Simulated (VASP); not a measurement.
# B15As16 (a cell with a defect) (vacancy hop of B) in VASP: further runs, part 3 of 3

VASP 6.6.1. Earlier steps stand in the parts before.

## 4. Single point, PBE, collinear spin

The input, INCAR:

```
SYSTEM = B15As16
ALGO = Normal
EDIFF = 1E-6
ENCUT = 420
GGA = PE
GGA_COMPAT = .False.
ISIF = 2
ISMEAR = -1
ISPIN = 2
LASPH = .True.
LCHARG = .True.
LELF = .True.
LORBIT = 11
LREAL = Auto
LVHAR = .True.
LWAVE = .False.
MAGMOM = 0 0.05 0 0 0.02 0.02 0.03 0.02 0 0 0 0.03 0.03 0.03 0.03 0.01 0.03 0.02 0.01 0.01 0 0.01 0 0.01 0.01 0.03 0.02 0.02 0 0.02 0
NBANDS = 88
NELECT = 127.0
NELM = 200
NUPDOWN = 1.0
PREC = Accurate
SIGMA = 0.01
```

The input, KPOINTS:

```
k-points
0
Gamma
  1 1 1
  0 0 0
```

The input, POSCAR:

```
B15As16
1.0
   -4.8093418000      4.8093418000     -4.8093418000
    4.8093418000      4.8093418000      4.8093418000
    4.8093418000     -4.8093418000     -4.8093418000
B As
15 16
Direct
   -0.0069250640      0.0032989961      0.7472130594
    0.1226335171      0.3418994882      0.5896596911
   -0.0065406040      0.4973525691      0.2523703971
   -0.0094070045      0.7462733258     -0.0041381962
    0.2514938739     -0.0054491864      0.4945947073
    0.2514397084      0.2440648947      0.2439190327
    0.2506364800      0.5047696963      0.0165248184
    0.2506069542      0.7680821313      0.7548937362
    0.4925167723     -0.0010113650      0.2486154134
    0.5065991567      0.2583139339     -0.0003431863
    0.5060848451      0.7495417564      0.5065977012
    0.7447014891     -0.0011510931     -0.0000906569
    0.7505387743      0.2477644654      0.7426692983
    0.7508030517      0.4920859441      0.4982191118
    0.7456835362      0.7500768608      0.2503612864
   -0.0095345687     -0.0056319557     -0.0058440429
    0.0149460161      0.2610839596      0.7559008387
    0.0154711399      0.5077848699      0.5104409506
   -0.0092047939      0.7445267250      0.2441048170
    0.2475735869      0.0115898396      0.7500881929
    0.2906530786      0.2519597380      0.5015816302
    0.2474356262      0.4992455516      0.2600330881
    0.2432227836      0.7458360518     -0.0044819023
    0.5028522822     -0.0090086132      0.4956680351
    0.5028443809      0.2459212818      0.2405445585
    0.4904794872      0.4994099193     -0.0097827316
    0.4886744585      0.7397957242      0.7470192699
    0.7477207172      0.0009170694      0.2514333666
    0.7513477208      0.2469936739     -0.0047149903
    0.7280027383      0.4848258030      0.7352819049
    0.7518298034      0.7451711999      0.4978312209
```

Potentials or basis: VASP PAW PBE potentials, release 64 (B, As).

Run with:

```bash
$ cat potpaw_PBE.64/B/POTCAR potpaw_PBE.64/As/POTCAR > POTCAR
$ mpirun -np 1 vasp_gam > vasp.out
```

OUTCAR:

```text
SYSTEM = B15As16
   EDIFF = 1E-6
   ENCUT = 420
   GGA = PE
   ISIF = 2
   ISMEAR = -1
   ISPIN = 2
   LASPH = .True.
   LORBIT = 11
   LREAL = Auto
   NELECT = 127.0
   NELM = 200
   NUPDOWN = 1.0
   PREC = Accurate

 ion  position               nearest neighbor table
   1  0.993  0.003  0.747-  17 2.07  31 2.08  20 2.09  16 2.09
   2  0.123  0.342  0.590-  21 2.02  18 2.04  17 2.05
   3  0.993  0.497  0.252-  18 2.07  29 2.08  22 2.09  19 2.09
   4  0.991  0.746  0.996-  16 2.07  19 2.07  23 2.11  30 2.18
   5  0.251  0.995  0.495-  21 2.04  20 2.10  24 2.10  19 2.12
   6  0.251  0.244  0.244-  21 2.04  22 2.10  25 2.10  16 2.11
   7  0.251  0.505  0.017-  22 2.05  17 2.06  23 2.09  26 2.09
   8  0.251  0.768  0.755-  20 2.05  18 2.06  23 2.09  27 2.09
[... 10 lines left out ...]
  19  0.991  0.745  0.244-   4 2.07  15 2.08   3 2.09   5 2.12
  20  0.248  0.012  0.750-   8 2.05   1 2.09   5 2.10  10 2.10
  21  0.291  0.252  0.502-   2 2.02   6 2.04   5 2.04
  22  0.247  0.499  0.260-   7 2.05   3 2.09   6 2.10  11 2.10
  23  0.243  0.746  0.996-   7 2.09   8 2.09   9 2.10   4 2.11
  24  0.503  0.991  0.496-  11 2.05   9 2.06  13 2.09   5 2.10
  25  0.503  0.246  0.241-  10 2.05   9 2.05  14 2.09   6 2.10
  26  0.490  0.499  0.990-  10 2.08   7 2.09  15 2.13
  27  0.489  0.740  0.747-  11 2.08   8 2.09  12 2.13
  28  0.748  0.001  0.251-  15 2.08  12 2.08   9 2.11
  29  0.751  0.247  0.995-  12 2.06   3 2.08  10 2.08  13 2.10
  30  0.728  0.485  0.735-  13 2.06  14 2.06   4 2.18
  31  0.752  0.745  0.498-  15 2.06   1 2.08  11 2.08  14 2.11

  LATTYP: Found a body centered cubic cell.
 ALAT       =     9.6186836000

  Lattice vectors:

 A1 = (  -4.8093418000,   4.8093418000,  -4.8093418000)
 A2 = (   4.8093418000,   4.8093418000,   4.8093418000)
 A3 = (   4.8093418000,  -4.8093418000,  -4.8093418000)

Analysis of symmetry for initial positions (statically):
=====================================================================
 Subroutine PRICEL returns:
 Original cell was already a primitive cell.

 Routine SETGRP: Setting up the symmetry group for a
 body centered cubic supercell.

 Subroutine GETGRP returns: Found  1 space group operations
 (whereof  1 operations were pure point group operations)
 out of a pool of 48 trial point group operations.

The static configuration has the point symmetry C_1 .

Analysis of symmetry for dynamics (positions and initial velocities):
=====================================================================
 Subroutine PRICEL returns:
 Original cell was already a primitive cell.

 Routine SETGRP: Setting up the symmetry group for a
 body centered cubic supercell.

 Subroutine GETGRP returns: Found  1 space group operations
 (whereof  1 operations were pure point group operations)
 out of a pool of 48 trial point group operations.

The dynamic configuration has the point symmetry C_1 .

Analysis of structural, dynamic, and magnetic symmetry:
=====================================================================
 Subroutine PRICEL returns:
 Original cell was already a primitive cell.

 Routine SETGRP: Setting up the symmetry group for a
 body centered cubic supercell.

 Subroutine GETGRP returns: Found  1 space group operations
 (whereof  1 operations were pure point group operations)
 out of a pool of 48 trial point group operations.

The overall configuration has the point symmetry C_1 .

[... 144 lines left out ...]
   NUPDOWN=       1.0000    fix difference up-down
   EMIN   =  10.00;   EMAX   =-10.00  energy-range for DOS
   EFERMI =   0.00;   METHOD = LEGACY
   ISMEAR =    -1;   SIGMA  =   0.01  broadening in eV -4-tet -1-fermi 0-gaus
   EFERMI_NEDOS =   21; number of points for ismear=-14 and -15
   IALGO  =     38    algorithm
   IMIX   =      4    mixing-type and parameters
     AMIX     =   0.40;   BMIX     =  1.00
     AMIX_MAG =   1.60;   BMIX_MAG =  1.00
  volume/ion in A,a.u.               =      14.35        96.86
  Fermi-wavevector in a.u.,A,eV,Ry     =   1.077880  2.036898 15.807594  1.161825
  Thomas-Fermi vector in A             =   2.213804
   LORBIT       =     11    0 simple, 1 ext, 2 COOP (PROOUT), +10 PAW based schemes
   GGA     = PE    functional components
   LHFCALC =     F    Hartree Fock is set to
   AEXX    =    0.0000 exact exchange contribution
   IVDW    =     0    specifies the selected vdW correction
   LEPSILON=     F    determine dielectric tensor
   LRPA    =     F    only Hartree local field effects (RPA)
 spin polarized calculation
  energy-cutoff  :      420.00
  volume of cell :      444.96
 maximum number of plane-waves:      4343
 NGX is ok and might be reduce to    54
   NGX = 27   NGY = 27   NGZ = 27

 number of electron     127.0000000 magnetization       1.0000225

 Free energy of the ion-electron system (eV)
  ---------------------------------------------------
  ext. energy  EPLUGINS =         0.00000000
  ---------------------------------------------------
  free energy    TOTEN  =      -155.84172437 eV

  energy without entropy =     -155.84172437  energy(sigma->0) =     -155.84172437

 E-fermi :   6.4878     XC(G=0): -10.4883

 val. band max:        6.3074602421   @ k =   0.0000   0.0000   0.0000
 cond. band min:       6.7079761423   @ k =   0.0000   0.0000   0.0000
 fundamental gap:      0.4005159002
 Fermi energy:         6.5617165355

 spin component 1

 k-point     1 :       0.0000    0.0000    0.0000
  band No.  band energies     occupation
      1      -9.4755      1.00000
      2      -7.3678      1.00000
      3      -7.2593      1.00000
      4      -7.2439      1.00000
      5      -7.1814      1.00000
      6      -7.1655      1.00000
[... 67 lines left out ...]
     74       8.8950      0.00000
     75       8.9535      0.00000
 Fermi energy:         6.4878106255

 spin component 2

 k-point     1 :       0.0000    0.0000    0.0000
  band No.  band energies     occupation
      1      -9.4465      1.00000
      2      -7.3325      1.00000
      3      -7.2323      1.00000
      4      -7.2270      1.00000
      5      -7.1617      1.00000
      6      -7.1441      1.00000
[... 67 lines left out ...]
     74       8.9477      0.00000
     75       8.9957      0.00000
 [bands above 75 left out]

------------------------ aborting loop because EDIFF is reached ----------------------------------------

  FORCE on cell =-STRESS in cart. coord.  units (eV):
  Direction    XX          YY          ZZ          XY          YZ          ZX
  --------------------------------------------------------------------------------------
  -------------------------------------------------------------------------------------
  Total       32.6378702     19.7094722     19.9940564     -0.8654093      5.9627279      0.9642501
  in kB      117.5209981     70.9689949     71.9937133     -3.1161276     21.4703265      3.4720290
  external PRESSURE =      86.8279021 kB  Pullay stress =       0.0000000 kB

 VOLUME and BASIS-vectors are now :
 -----------------------------------------------------------------------------
  energy-cutoff  :      420.00
  volume of cell :      444.96
      direct lattice vectors                 reciprocal lattice vectors
    -4.809341800  4.809341800 -4.809341800     0.000000000  0.103964330 -0.103964330
     4.809341800  4.809341800  4.809341800     0.103964330  0.103964330  0.000000000
     4.809341800 -4.809341800 -4.809341800     0.103964330  0.000000000 -0.103964330

 POSITION                                       TOTAL-FORCE (eV/Angst)
 -----------------------------------------------------------------------------------
     -1.16657      1.19830     -8.35377        -0.012319      0.022393     -0.028435
      3.89040     -0.60178     -1.78135        -0.152888     -0.497649      0.376558
     -1.17221      5.95609     -3.59968        -0.003067      0.023127     -0.019274
      3.61442      3.56374     -5.96446        -0.013672      0.013011     -0.010979
      5.95229      3.61398      1.19494        -0.016820     -0.003548     -0.015373
      1.13762      1.20996     -1.20856        -0.000854      0.018704      0.006250
[... 23 lines left out ...]
      2.36670      2.29668     -4.70574         0.065496     -0.006994      0.020043
      2.36222      4.80535     -2.42626         0.016789      0.022874     -0.007232
 -----------------------------------------------------------------------------------
    total drift:                                0.026788      0.006586      0.010276

  FREE ENERGIE OF THE ION-ELECTRON SYSTEM (eV)
  ---------------------------------------------------
  free  energy   TOTEN  =      -155.8417243665 eV

  energy  without entropy=     -155.8417243664  energy(sigma->0) =     -155.84172437

 total charge

# of ion       s       p       d       tot
------------------------------------------
    1        0.643   1.195   0.000   1.838
    2        0.676   1.100   0.000   1.776
    3        0.643   1.196   0.000   1.839
    4        0.651   1.148   0.000   1.799
    5        0.649   1.182   0.000   1.831
    6        0.649   1.184   0.000   1.833
[... 23 lines left out ...]
   30        1.222   1.574   0.066   2.862
   31        1.170   1.663   0.093   2.926
--------------------------------------------------
tot         28.795  43.909   1.367  74.071

 magnetization (x)

# of ion       s       p       d       tot
------------------------------------------
    1        0.001   0.004   0.000   0.005
    2        0.027   0.150   0.000   0.177
    3        0.001   0.004   0.000   0.005
    4        0.002   0.009   0.000   0.010
    5        0.001   0.006   0.000   0.007
    6        0.001   0.007   0.000   0.007
[... 23 lines left out ...]
   30        0.016   0.001   0.000   0.017
   31        0.002  -0.001   0.003   0.004
--------------------------------------------------
tot          0.133   0.199   0.056   0.389
```

It took 2.2 min on 1 thread of Intel Xeon Platinum 8488C (Sapphire Rapids), shared host; peak memory 0.53 GiB.

Results:

```yaml
Free_energy: -155.8417 eV
Largest_force: 0.643 eV/Å
Net_moment: 1.00 μB per cell
Site_moments: B +0.01, +0.18, +0.00; As +0.01, +0.00, +0.02 μB
Valence_electrons_inside_the_program's_atomic_spheres: B 1.84, 1.78, 1.80, 1.83, 1.85, 1.82; As 2.92, 2.93, 2.94, 2.90, 2.89, 2.88, 2.86
```

Forces on the atoms (eV/Å):
```
B   -0.012  0.022 -0.028
B   -0.153 -0.498  0.377
B   -0.003  0.023 -0.019
B   -0.014  0.013 -0.011
B   -0.017 -0.004 -0.015
B   -0.001  0.019  0.006
B   -0.005  0.032 -0.016
B   -0.024  0.009 -0.045
B    0.004  0.016 -0.013
B   -0.016  0.006 -0.049
B   -0.003  0.048 -0.007
B   -0.006  0.037  0.003
B    0.004  0.034 -0.001
B    0.011  0.013 -0.006
B   -0.008  0.007 -0.019
As   0.014  0.029 -0.016
As   0.023 -0.014 -0.012
As   0.041 -0.013  0.049
As   0.012  0.014 -0.025
As   0.000  0.025 -0.025
As   0.079 -0.003  0.008
As   0.018  0.029 -0.016
As   0.000  0.024 -0.023
As   0.020  0.010  0.001
As   0.021  0.006 -0.002
As  -0.037  0.057  0.000
As  -0.042 -0.005 -0.076
As  -0.002  0.022 -0.005
As   0.014  0.026 -0.023
As   0.065 -0.007  0.020
As   0.017  0.023 -0.007
```

Caveat: the k points lie up to 0.92 Å⁻¹ apart; the cell carries a net charge on a neutralising background, which shifts energy and pressure; the cell is charged against a uniform background, so pressure and absolute levels hang on convention; the total moment is fixed, so each spin has its own Fermi level.
